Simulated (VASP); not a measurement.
# Cr3Fe (Fm-3m) in VASP: single point with r2SCAN

Aim: the single point of Cr3Fe with r2SCAN.

All numbers are computed with VASP 6.6.1; they aren't measurements. Logs are shortened: lines on timing, memory, paths and dates and some standing lists are left out, and cuts for length are marked.

## Step 1: The cell of the first run

The structure is cubic, space group Fm-3m (No. 225). Conventional cell: a = 5.706 Å, b = 5.706 Å, c = 5.706 Å, α = 90.00°, β = 90.00°, γ = 90.00°. Cr (site symmetry -43m) has 10 Cr at 2.47 to 2.85 Å and 4 Fe at 2.47 Å within 3.3 Å. Within 3.3 Å of Cr (site symmetry m-3m) lie 8 Cr at 2.47 Å and 6 Fe at 2.85 Å. Fe (site symmetry m-3m) has 14 Cr at 2.47 to 2.85 Å within 3.3 Å.

## Step 2: Single point, r2SCAN

The input, POSCAR:

```
Cr3Fe
1.0
    0.0000000000      2.8527560000      2.8527560000
    2.8527560000      0.0000000000      2.8527560000
    2.8527560000      2.8527560000      0.0000000000
Cr Fe
3 1
Direct
    0.7500000000      0.7500000000      0.7500000000
    0.2500000000      0.2500000000      0.2500000000
    0.5000000000      0.5000000000      0.5000000000
    0.0000000000      0.0000000000      0.0000000000
```

The input, INCAR.step1:

```
SYSTEM = Cr3Fe
PREC = Accurate ; ENCUT = 520
ISMEAR = 0 ; SIGMA = 0.1
LREAL = .False. ; LASPH = .True.
NELM = 80 ; NBANDS = 30
GGA = PE ; ALGO = Normal
EDIFF = 1E-4 ; LWAVE = .True.
LCHARG = .False.
```

The input, INCAR.step2:

```
SYSTEM = Cr3Fe
PREC = Accurate ; ENCUT = 520
EDIFF = 1E-6 ; ISMEAR = 0
SIGMA = 0.1 ; LREAL = .False.
LASPH = .True. ; NELM = 80
ALGO = Normal ; ISIF = 2
LWAVE = .False. ; LCHARG = .False.
METAGGA = R2SCAN ; LMIXTAU = .True.
NBANDS = 30 ; ISTART = 1
```

The input, KPOINTS:

```
Automatic mesh
0
Gamma
  12 12 12
  0 0 0
```

Potentials or basis: VASP PAW PBE potentials, release 64 (Cr_pv, Fe).

Run with:

```console
cat potpaw_PBE.64/Cr_pv/POTCAR potpaw_PBE.64/Fe/POTCAR > POTCAR
cp INCAR.step1 INCAR
mpirun -np 1 vasp_std > vasp.out
cp INCAR.step2 INCAR
mpirun -np 1 vasp_std > vasp.out
```

OUTCAR:

```text
SYSTEM = Cr3Fe
   PREC = Accurate
   ENCUT = 520
   EDIFF = 1E-6
   ISMEAR = 0
   LREAL = .False.
   LASPH = .True.
   NELM = 80
   ISIF = 2
   METAGGA = R2SCAN
   ISTART = 1

 ion  position               nearest neighbor table
   1  0.750  0.750  0.750-   3 2.47   3 2.47   3 2.47   3 2.47   4 2.47   4 2.47   4 2.47   4 2.47
                             2 2.85   2 2.85   2 2.85   2 2.85   2 2.85   2 2.85
   2  0.250  0.250  0.250-   4 2.47   4 2.47   4 2.47   3 2.47   4 2.47   3 2.47   3 2.47   3 2.47
                             1 2.85   1 2.85   1 2.85   1 2.85   1 2.85   1 2.85
   3  0.500  0.500  0.500-   2 2.47   2 2.47   2 2.47   1 2.47   2 2.47   1 2.47   1 2.47   1 2.47
                             4 2.85   4 2.85   4 2.85   4 2.85   4 2.85   4 2.85
   4  0.000  0.000  0.000-   1 2.47   1 2.47   1 2.47   1 2.47   2 2.47   2 2.47   2 2.47   2 2.47
                             3 2.85   3 2.85   3 2.85   3 2.85   3 2.85   3 2.85

  LATTYP: Found a face centered cubic cell.
 ALAT       =     5.7055120000

  Lattice vectors:

 A1 = (   0.0000000000,   2.8527560000,   2.8527560000)
 A2 = (   2.8527560000,   0.0000000000,   2.8527560000)
 A3 = (   2.8527560000,   2.8527560000,   0.0000000000)

Analysis of symmetry for initial positions (statically):
=====================================================================
 Subroutine PRICEL returns:
 Original cell was already a primitive cell.

 Routine SETGRP: Setting up the symmetry group for a
 face centered cubic supercell.

 Subroutine GETGRP returns: Found 48 space group operations
 (whereof 48 operations were pure point group operations)
 out of a pool of 48 trial point group operations.

The static configuration has the point symmetry O_h .

Analysis of symmetry for dynamics (positions and initial velocities):
=====================================================================
 Subroutine PRICEL returns:
 Original cell was already a primitive cell.

 Routine SETGRP: Setting up the symmetry group for a
 face centered cubic supercell.

 Subroutine GETGRP returns: Found 48 space group operations
 (whereof 48 operations were pure point group operations)
 out of a pool of 48 trial point group operations.

The dynamic configuration has the point symmetry O_h .

 Subroutine INISYM returns: Found 48 space group operations
 (whereof 48 operations are pure point group operations),
 and found     1 'primitive' translations

----------------------------------------------------------------------------------------

                                     Primitive cell

  volume of cell :      46.4327

  direct lattice vectors                    reciprocal lattice vectors
     0.000000000  2.852756000  2.852756000    -0.175269108  0.175269108  0.175269108
     2.852756000  0.000000000  2.852756000     0.175269108 -0.175269108  0.175269108
     2.852756000  2.852756000  0.000000000     0.175269108  0.175269108 -0.175269108

  length of vectors
     4.034406225  4.034406225  4.034406225     0.303575000  0.303575000  0.303575000

  position of ions in fractional coordinates (direct lattice)
     0.750000000  0.750000000  0.750000000
     0.250000000  0.250000000  0.250000000
     0.500000000  0.500000000  0.500000000
     0.000000000  0.000000000  0.000000000

  ion indices of the primitive-cell ions
   primitive index   ion index
                 1           1
                 2           2
                 3           3
                 4           4

----------------------------------------------------------------------------------------

 KPOINTS: Automatic mesh

Automatic generation of k-mesh.
 Grid dimensions read from file:
 generate k-points for:   12   12   12

 Generating k-lattice:

  Cartesian coordinates                     Fractional coordinates (reciprocal lattice)
    -0.014605759  0.014605759  0.014605759     0.083333333  0.000000000  0.000000000
     0.014605759 -0.014605759  0.014605759     0.000000000  0.083333333  0.000000000
     0.014605759  0.014605759 -0.014605759     0.000000000  0.000000000  0.083333333

  Length of vectors
     0.025297917  0.025297917  0.025297917

  Shift w.r.t. Gamma in fractional coordinates (k-lattice)
     0.000000000  0.000000000  0.000000000

 Subroutine IBZKPT returns following result:
 ===========================================

 Found     72 irreducible k-points:

 Following reciprocal coordinates:
            Coordinates               Weight
  0.000000  0.000000  0.000000      1.000000
  0.083333  0.000000  0.000000      8.000000
  0.166667  0.000000  0.000000      8.000000
  0.250000  0.000000  0.000000      8.000000
  0.333333  0.000000  0.000000      8.000000
  0.416667  0.000000  0.000000      8.000000
[... 16 lines left out ...]
  0.500000  0.166667  0.000000     24.000000
 -0.416667  0.166667  0.000000     24.000000
 [... further k-points ...]
   k-points           NKPTS =     72   k-points in BZ     NKDIM =     72   number of bands    NBANDS=     30
   number of dos      NEDOS =    301   number of ions     NIONS =      4
   total plane-waves  NPLWV =  27000
   dimension x,y,z NGX =    30 NGY =   30 NGZ =   30
   dimension x,y,z NGXF=    60 NGYF=   60 NGZF=   60
   ions per type =               3   1
   NGX,Y,Z   is equivalent  to a cutoff of  12.36, 12.36, 12.36 a.u.
   NGXF,Y,Z  is equivalent  to a cutoff of  24.72, 24.72, 24.72 a.u.
 SYSTEM =  Cr3Fe
   PREC   = accura    normal or accurate (medium, high low for compatibility)
   ISTART =      1    job   : 0-new  1-cont  2-samecut
   ICHARG =      0    charge: 1-file 2-atom 10-const
   ISPIN  =      1    spin polarized calculation?
   LNONCOLLINEAR =      F non collinear calculations
   LSORBIT =      F    spin-orbit coupling
   LASPH  =      T    aspherical Exc in radial PAW
   ENCUT  =  520.0 eV  38.22 Ry    6.18 a.u.   7.50  7.50  7.50*2*pi/ulx,y,z
   NELM   =     80;   NELMIN=  2; NELMDL=  0     # of ELM steps
   EDIFF  = 0.1E-05   stopping-criterion for ELM
   LREAL  =      F    real-space projection
   EDIFFG = 0.1E-04   stopping-criterion for IOM
   NSW    =      0    number of steps for IOM
   IBRION =     -1    ionic relax: 0-MD 1-quasi-New 2-CG
   NFREE  =      0    steps in history (QN), initial steepest desc. (CG)
   ISIF   =      2    stress and relaxation
   ISYM   =      2    0-nonsym 1-usesym 2-fastsym
   POTIM  = 0.5000    time-step for ionic-motion
   TEBEG  =    0.0;   TEEND  =   0.0 temperature during run
   PSTRESS=    0.0 pullay stress
   NELECT =      44.0000    total number of electrons
   NUPDOWN=      -1.0000    fix difference up-down
   EMIN   =  10.00;   EMAX   =-10.00  energy-range for DOS
   EFERMI =   0.00;   METHOD = LEGACY
   ISMEAR =     0;   SIGMA  =   0.10  broadening in eV -4-tet -1-fermi 0-gaus
   EFERMI_NEDOS =   21; number of points for ismear=-14 and -15
   IALGO  =     38    algorithm
   IMIX   =      4    mixing-type and parameters
     AMIX     =   0.40;   BMIX     =  1.00
     AMIX_MAG =   1.60;   BMIX_MAG =  1.00
  volume/ion in A,a.u.               =      11.61        78.34
  Fermi-wavevector in a.u.,A,eV,Ry     =   1.607994  3.038668 35.179833  2.585645
  Thomas-Fermi vector in A             =   2.703934
   LORBIT       =      0    0 simple, 1 ext, 2 COOP (PROOUT), +10 PAW based schemes
   METAGGA = R2SCAN    functional components
   LHFCALC =     F    Hartree Fock is set to
   AEXX    =    0.0000 exact exchange contribution
   IVDW    =     0    specifies the selected vdW correction
   LEPSILON=     F    determine dielectric tensor
   LRPA    =     F    only Hartree local field effects (RPA)
 non-spin polarized calculation
 Gauss-broadening in eV      SIGMA  =   0.10
  energy-cutoff  :      520.00
  volume of cell :       46.43
 maximum number of plane-waves:      1283
 NGX is ok and might be reduce to    30
   NGX = 15   NGY = 15   NGZ = 15

 number of electron      44.0000040 magnetization

 Free energy of the ion-electron system (eV)
  ---------------------------------------------------
  ext. energy  EPLUGINS =         0.00000000
  ---------------------------------------------------
  free energy    TOTEN  =       -57.53071168 eV

  energy without entropy =      -57.49425069  energy(sigma->0) =      -57.51248118

 E-fermi :   9.6978     XC(G=0): -14.7674

 val. band max:        9.6960474772   @ k =  -0.4167   0.2500   0.0000
 cond. band min:       9.7054667283   @ k =   0.5000   0.2500   0.0000
 fundamental gap:      0.0094192511
 Fermi energy:         9.6977877878

 k-point     1 :       0.0000    0.0000    0.0000
  band No.  band energies     occupation
      1     -35.3620      2.00000
      2     -35.3620      2.00000
      3     -35.3620      2.00000
      4     -35.3415      2.00000
      5     -35.3415      2.00000
      6     -35.3415      2.00000
[... 22 lines left out ...]
     29      11.5703      0.00000
     30      11.5703      0.00000

 k-point     2 :       0.0833    0.0000    0.0000
  band No.  band energies     occupation
      1     -35.3959      2.00000
      2     -35.3795      2.00000
      3     -35.3795      2.00000
      4     -35.3258      2.00000
      5     -35.3258      2.00000
      6     -35.3021      2.00000
[... 22 lines left out ...]
     29      11.5490      0.00000
     30      11.5490      0.00000

 k-point     3 :       0.1667    0.0000    0.0000
  band No.  band energies     occupation
      1     -35.4246      2.00000
      2     -35.4037      2.00000
      3     -35.4037      2.00000
      4     -35.3064      2.00000
      5     -35.3064      2.00000
      6     -35.2604      2.00000
[... 22 lines left out ...]
     29      11.4897      0.00000
     30      11.4897      0.00000

 k-point     4 :       0.2500    0.0000    0.0000
  band No.  band energies     occupation
      1     -35.4363      2.00000
      2     -35.4257      2.00000
      3     -35.4257      2.00000
      4     -35.2910      2.00000
      5     -35.2910      2.00000
      6     -35.2382      2.00000
[... 616 lines left out ...]
     29      11.2312      0.00000
     30      11.3953      0.00000

 k-point    23 :       0.5000    0.1667    0.0000
  band No.  band energies     occupation
      1     -35.4909      2.00000
      2     -35.4756      2.00000
      3     -35.4093      2.00000
      4     -35.2849      2.00000
      5     -35.2444      2.00000
      6     -35.2322      2.00000
[... 22 lines left out ...]
     29      11.2902      0.00000
     30      11.3566      0.00000

 k-point    24 :      -0.4167    0.1667    0.0000
  band No.  band energies     occupation
      1     -35.4798      2.00000
      2     -35.4767      2.00000
      3     -35.4131      2.00000
      4     -35.2966      2.00000
      5     -35.2536      2.00000
      6     -35.2225      2.00000
[... 22 lines left out ...]
     29      11.2419      0.00000
     30      11.5302      0.00000

 [... further k-points ...]
[... 5 lines left out ...]
  --------------------------------------------------------------------------------------
  -------------------------------------------------------------------------------------
  Total       -3.5997620     -3.5997620     -3.5997620     -0.0000000      0.0000000      0.0000000
  in kB     -124.2111249   -124.2111249   -124.2111249     -0.0000000      0.0000000      0.0000000
  external PRESSURE =    -124.2111249 kB  Pullay stress =       0.0000000 kB

 VOLUME and BASIS-vectors are now :
 -----------------------------------------------------------------------------
  energy-cutoff  :      520.00
  volume of cell :       46.43
      direct lattice vectors                 reciprocal lattice vectors
     0.000000000  2.852756000  2.852756000    -0.175269108  0.175269108  0.175269108
     2.852756000  0.000000000  2.852756000     0.175269108 -0.175269108  0.175269108
     2.852756000  2.852756000  0.000000000     0.175269108  0.175269108 -0.175269108

 POSITION                                       TOTAL-FORCE (eV/Angst)
 -----------------------------------------------------------------------------------
      4.27913      4.27913      4.27913        -0.000000      0.000000     -0.000000
      1.42638      1.42638      1.42638         0.000000     -0.000000      0.000000
      2.85276      2.85276      2.85276        -0.000000      0.000000      0.000000
      0.00000      0.00000      0.00000        -0.000000      0.000000      0.000000
 -----------------------------------------------------------------------------------
    total drift:                                0.000000     -0.000000      0.000000

  FREE ENERGIE OF THE ION-ELECTRON SYSTEM (eV)
  ---------------------------------------------------
  free  energy   TOTEN  =       -57.5307116774 eV

  energy  without entropy=      -57.4942506885  energy(sigma->0) =      -57.51248118
```

Run time: 6.6 min. Hardware: 1 thread of AMD EPYC 7R13 (Zen 3), shared host; peak memory 0.2 GiB.

What came out:

- Free energy: -57.5307 eV
- Pressure: -12.4 GPa
- Band gap on the k mesh: zero (bands 22 and 23 overlap by 0.64 eV)

Levels at points of the mesh, in eV from the Fermi level:
```csv
k point,band 18,band 19,band 20,band 21,band 22,band 23,band 24,band 25,band 26,band 27
"(0.00, 0.00, 0.00)",-2.76,-1.33,-1.33,-1.33,0.23,0.23,1.54,1.54,1.58,1.58
"(0.50, 0.00, 0.00)",-2.66,-2.26,-2.25,-2.25,0.35,0.35,0.72,0.72,1.21,1.28
"(0.50, 0.50, 0.00)",-1.12,-1.12,-0.64,-0.64,-0.36,0.35,0.52,0.60,0.60,0.96
```

Caveat: the cell stands under tension; the PAW data sets were made with another functional, which shifts forces and pressure a little; the run has no spin polarisation.
